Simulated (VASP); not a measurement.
# KBr (Fm-3m) in VASP: notebook, part 2 of 2

VASP 6.6.1.

**6. Single point, PBEsol+D3(BJ), non-collinear spin, zero start, spin-orbit coupling**

File INCAR:

```
SYSTEM = KBr
PREC = Accurate
ENCUT = 520
EDIFF = 1E-6
ISMEAR = -5
SIGMA = 0.05
LREAL = .False.
LASPH = .True.
NELM = 150
ALGO = Normal
ISIF = 2
LWAVE = .False.
LCHARG = .True.
MAGMOM = 0 0 0 0 0 0
LORBIT = 11
LSORBIT = .True.
GGA_COMPAT = .False.
LORBMOM = .True.
GGA = PS
IVDW = 12
LVHAR = .True.
NBANDS = 28
```

File KPOINTS:

```
Automatic mesh
0
Gamma
  7 7 7
  0 0 0
```

File POSCAR:

```
KBr
1.0
    0.0000000000      3.3000000000      3.3000000000
    3.3000000000      0.0000000000      3.3000000000
    3.3000000000      3.3000000000      0.0000000000
Br K
1 1
Direct
    0.5000000000      0.5000000000      0.5000000000
    0.0000000000      0.0000000000      0.0000000000
```

Potentials or basis: VASP PAW PBE potentials, release 64 (Br, K_sv).

Command:

```sh
$ cat potpaw_PBE.64/Br/POTCAR potpaw_PBE.64/K_sv/POTCAR > POTCAR
$ mpirun -np 1 vasp_ncl > vasp.out
```

OUTCAR:

```text
SYSTEM = KBr
   PREC = Accurate
   ENCUT = 520
   EDIFF = 1E-6
   ISMEAR = -5
   LREAL = .False.
   LASPH = .True.
   NELM = 150
   ISIF = 2
   LORBIT = 11
   LSORBIT = .True.
   GGA = PS
   IVDW = 12
 IVDW          = 12

 ion  position               nearest neighbor table
   1  0.500  0.500  0.500-   2 3.30   2 3.30   2 3.30   2 3.30   2 3.30   2 3.30
   2  0.000  0.000  0.000-   1 3.30   1 3.30   1 3.30   1 3.30   1 3.30   1 3.30

  LATTYP: Found a face centered cubic cell.
 ALAT       =     6.6000000000

  Lattice vectors:

 A1 = (   0.0000000000,   3.3000000000,   3.3000000000)
 A2 = (   3.3000000000,   0.0000000000,   3.3000000000)
 A3 = (   3.3000000000,   3.3000000000,   0.0000000000)

Analysis of symmetry for initial positions (statically):
=====================================================================
 Subroutine PRICEL returns:
 Original cell was already a primitive cell.

 Routine SETGRP: Setting up the symmetry group for a
 face centered cubic supercell.

 Subroutine GETGRP returns: Found 48 space group operations
 (whereof 48 operations were pure point group operations)
 out of a pool of 48 trial point group operations.

The static configuration has the point symmetry O_h .

Analysis of symmetry for dynamics (positions and initial velocities):
=====================================================================
 Subroutine PRICEL returns:
 Original cell was already a primitive cell.

 Routine SETGRP: Setting up the symmetry group for a
 face centered cubic supercell.

 Subroutine GETGRP returns: Found 48 space group operations
 (whereof 48 operations were pure point group operations)
 out of a pool of 48 trial point group operations.

The dynamic configuration has the point symmetry O_h .

Analysis of structural, dynamic, and magnetic symmetry:
=====================================================================
 Subroutine PRICEL returns:
 Original cell was already a primitive cell.

 Routine SETGRP: Setting up the symmetry group for a
[... 832 lines left out ...]
  1         0.000  -0.000  -0.000
  2         0.000  -0.000  -0.000
 ----------------------------------------
            0.000  -0.000  -0.000

 orbital moment (z)

 # of ion     p       d       tot
 ----------------------------------------
  1         0.000   0.000   0.000
  2         0.000   0.000   0.000
 ----------------------------------------
            0.000   0.000   0.000

 Spin-Orbit-Coupling matrix elements

 Ion:    1  E_soc:     -0.0513865
 l=   1
     0.0000000    -0.0085642    -0.0085642
    -0.0085642     0.0000000    -0.0085642
    -0.0085642    -0.0085642     0.0000000
 l=   2
     0.0000000    -0.0000001     0.0000000    -0.0000001    -0.0000002
    -0.0000001     0.0000000    -0.0000001    -0.0000001    -0.0000000
     0.0000000    -0.0000001     0.0000000    -0.0000001     0.0000000
    -0.0000001    -0.0000001    -0.0000001     0.0000000    -0.0000000
    -0.0000002    -0.0000000     0.0000000    -0.0000000     0.0000000
 l=   3
     0.0000000     0.0000000     0.0000000     0.0000000     0.0000000     0.0000000     0.0000000
     0.0000000     0.0000000     0.0000000     0.0000000     0.0000000     0.0000000     0.0000000
     0.0000000     0.0000000     0.0000000     0.0000000     0.0000000     0.0000000     0.0000000
     0.0000000     0.0000000     0.0000000     0.0000000     0.0000000     0.0000000     0.0000000
     0.0000000     0.0000000     0.0000000     0.0000000     0.0000000     0.0000000     0.0000000
     0.0000000     0.0000000     0.0000000     0.0000000     0.0000000     0.0000000     0.0000000
     0.0000000     0.0000000     0.0000000     0.0000000     0.0000000     0.0000000     0.0000000

 Ion:    2  E_soc:     -0.0081462
 l=   1
     0.0000000    -0.0013566    -0.0013566
    -0.0013566     0.0000000    -0.0013566
    -0.0013566    -0.0013566     0.0000000
 l=   2
     0.0000000     0.0000001     0.0000000     0.0000001    -0.0000013
     0.0000001     0.0000000    -0.0000009     0.0000001    -0.0000003
     0.0000000    -0.0000009     0.0000000    -0.0000009     0.0000000
     0.0000001     0.0000001    -0.0000009     0.0000000    -0.0000003
    -0.0000013    -0.0000003     0.0000000    -0.0000003     0.0000000
 l=   3
     0.0000000     0.0000000     0.0000000     0.0000000     0.0000000     0.0000000     0.0000000
     0.0000000     0.0000000     0.0000000     0.0000000     0.0000000     0.0000000     0.0000000
     0.0000000     0.0000000     0.0000000     0.0000000     0.0000000     0.0000000     0.0000000
     0.0000000     0.0000000     0.0000000     0.0000000     0.0000000     0.0000000     0.0000000
     0.0000000     0.0000000     0.0000000     0.0000000     0.0000000     0.0000000     0.0000000
     0.0000000     0.0000000     0.0000000     0.0000000     0.0000000     0.0000000     0.0000000
     0.0000000     0.0000000     0.0000000     0.0000000     0.0000000     0.0000000     0.0000000

 total charge

# of ion       s       p       d       tot
------------------------------------------
    1        1.592   3.282   0.001   4.874
    2        1.956   5.568   0.025   7.549
--------------------------------------------------
tot          3.548   8.850   0.026  12.423

 magnetization (x)

# of ion       s       p       d       tot
------------------------------------------
    1        0.000   0.000   0.000   0.000
    2        0.000   0.000  -0.000   0.000
--------------------------------------------------
tot          0.000   0.000  -0.000   0.000

 magnetization (y)

# of ion       s       p       d       tot
------------------------------------------
    1        0.000  -0.000   0.000   0.000
    2        0.000   0.000  -0.000  -0.000
--------------------------------------------------
tot          0.000  -0.000  -0.000  -0.000

 magnetization (z)

# of ion       s       p       d       tot
------------------------------------------
    1        0.000   0.000   0.000   0.000
    2        0.000   0.000   0.000   0.000
--------------------------------------------------
tot          0.000   0.000   0.000   0.000
```

stdout:

```text
POSCAR found type information on POSCAR BrK
 POSCAR found :  2 types and       2 ions
 scaLAPACK will be used
 -----------------------------------------------------------------------------
|                                                                             |
|                                                                             |
|     You enforced a specific xc type in the INCAR file but a different       |
|     I HOPE YOU KNOW WHAT YOU ARE DOING!                                     |
|                                                                             |
 -----------------------------------------------------------------------------

 LDA part: xc-table for (Slater+PW92), standard interpolation
 POSCAR, INCAR and KPOINTS ok, starting setup
 FFT: planning ... GRIDC
 FFT: planning ... GRID_SOFT
 FFT: planning ... GRID
 WAVECAR not read
 entering main loop
```

It took 50 s on 1 thread of Intel Xeon 6975P-C (Granite Rapids), shared host; peak memory 0.41 GiB.

Results:

```yaml
Free_energy: -6.9000 eV
Pressure: -1.2 GPa
Net_moment: 0.00 μB per cell
Valence_electrons_inside_the_program's_atomic_spheres: Br 4.87; K 7.55
Dispersion_energy_per_atom: -0.206 eV
```

Moments on the atoms (μB; x, y, z):
```
Br  0.00 0.00 0.00
K   0.00 0.00 0.00
```

Caveat: the PAW data sets were made with another functional, which shifts forces and pressure a little.

**7. Single point, HSE06, non-collinear spin, zero start, spin-orbit coupling**

POSCAR is that of step 6.

File INCAR.step1:

```
SYSTEM = KBr
PREC     = Accurate       ! precision mode
ENCUT    = 520            ! plane-wave cutoff, eV
EDIFF    = 1E-5           ! SCF threshold, eV
ISMEAR   = -1             ! smearing method
SIGMA    = 0.05           ! smearing width, eV
LREAL    = .FALSE.        ! projectors in reciprocal space
LASPH    = .TRUE.         ! aspherical terms in the spheres
NELM     = 150            ! most SCF steps
ALGO     = Normal         ! electronic algorithm
ISIF     = 2              ! what is computed and relaxed
LWAVE    = .TRUE.         ! write WAVECAR
LCHARG   = .FALSE.        ! write CHGCAR
LNONCOLLINEAR= .TRUE.         ! non-collinear magnetism
MAGMOM   = 0 0 0 0 0 0    ! initial moments
LORBIT   = 11             ! projections on sites
LSORBIT  = .TRUE.         ! spin-orbit coupling
GGA_COMPAT= .FALSE.      
LORBMOM  = .TRUE.       
GGA      = PE             ! functional
NBANDS   = 28             ! bands
```

File INCAR.step2:

```
SYSTEM = KBr
PREC     = Accurate       ! precision mode
ENCUT    = 520            ! plane-wave cutoff, eV
EDIFF    = 1E-6           ! SCF threshold, eV
ISMEAR   = -1             ! smearing method
SIGMA    = 0.05           ! smearing width, eV
LREAL    = .FALSE.        ! projectors in reciprocal space
LASPH    = .TRUE.         ! aspherical terms in the spheres
NELM     = 150            ! most SCF steps
ALGO     = Normal         ! electronic algorithm
ISIF     = 2              ! what is computed and relaxed
LWAVE    = .FALSE.        ! write WAVECAR
LCHARG   = .FALSE.        ! write CHGCAR
LNONCOLLINEAR= .TRUE.         ! non-collinear magnetism
MAGMOM   = 0 0 0 0 0 0    ! initial moments
LORBIT   = 11             ! projections on sites
LSORBIT  = .TRUE.         ! spin-orbit coupling
GGA_COMPAT= .FALSE.      
LORBMOM  = .TRUE.       
GGA      = PE             ! functional
LHFCALC  = .TRUE.         ! exact exchange
HFSCREEN = 0.2079         ! screening, 1/A
PRECFOCK = Normal       
ISTART   = 1            
NBANDS   = 28             ! bands
```

File KPOINTS:

```
regular mesh
0
G
  3 3 3
  0 0 0
```

Command:

```sh
$ cat potpaw_PBE.64/Br/POTCAR potpaw_PBE.64/K_sv/POTCAR > POTCAR
$ cp INCAR.step1 INCAR
$ mpirun -np 1 vasp_ncl > vasp.out
$ cp INCAR.step2 INCAR
$ mpirun -np 1 vasp_ncl > vasp.out
```

Wall time 7.2 min (1 thread of AMD EPYC 7R13 (Zen 3), shared host); peak memory 0.48 GiB.

Results (log left out):

```
Free energy                                           : -7.1939 eV
Pressure                                              : 0.5 GPa
Net moment                                            : 0.00 μB per cell
Valence electrons inside the program's atomic spheres : Br 4.94; K 7.61
```

Moments on the atoms (μB; x, y, z):
```
Br  0.00 0.00 0.00
K   0.00 0.00 0.00
```

Caveat: the k points lie up to 0.55 Å⁻¹ apart; the PAW data sets were made with another functional, which shifts forces and pressure a little.

**8. Overview**

```csv
task,level,spin,cell,k mesh,cutoff (eV),smearing,grid for exact exchange (PRECFOCK),share of exact exchange,screening parameter,gap on the mesh (eV),pressure (GPa),moment (μB),relaxed volume (Å³/atom)
relaxation of cell and atoms,revPBE+D3(BJ),off,relaxed,7 × 7 × 7,600,fermi-dirac 0.05 eV,-,-,-,4.70,0.0,-,36.24
relaxation of cell and atoms,revPBE+D4,off,relaxed,7 × 7 × 7,600,fermi-dirac 0.05 eV,-,-,-,4.57,0.0,-,38.22
single point,PBE-based screened hybrid with 40 % exact exchange,off,as given,4 × 4 × 4,520,fermi-dirac 0.05 eV,Normal,0.4,0.2 1/Å,6.35,0.3,-,-
single point,PBE-based screened hybrid with 50 % exact exchange,off,as given,4 × 4 × 4,520,fermi-dirac 0.05 eV,Normal,0.5,0.2 1/Å,6.85,0.2,-,-
single point,PBEsol+D3(BJ),"non-collinear, zero start, SOC",as given,7 × 7 × 7,520,tetrahedron,-,-,-,-,-1.2,0.00,-
single point,HSE06,"non-collinear, zero start, SOC",as given,3 × 3 × 3,520,fermi-dirac 0.05 eV,Normal,0.25,0.2079 1/Å,-,0.5,0.00,-
```

Alike in all rows: potentials or basis VASP PAW PBE potentials, release 64 (Br, K_sv).

Caveats: some runs use coarse meshes; the PAW data sets were made with another functional, which shifts forces and pressure a little; an odd mesh through Γ misses points on the zone boundary, where band edges can lie (at least some runs).

Absolute energies hang on the potentials; compare differences alone.
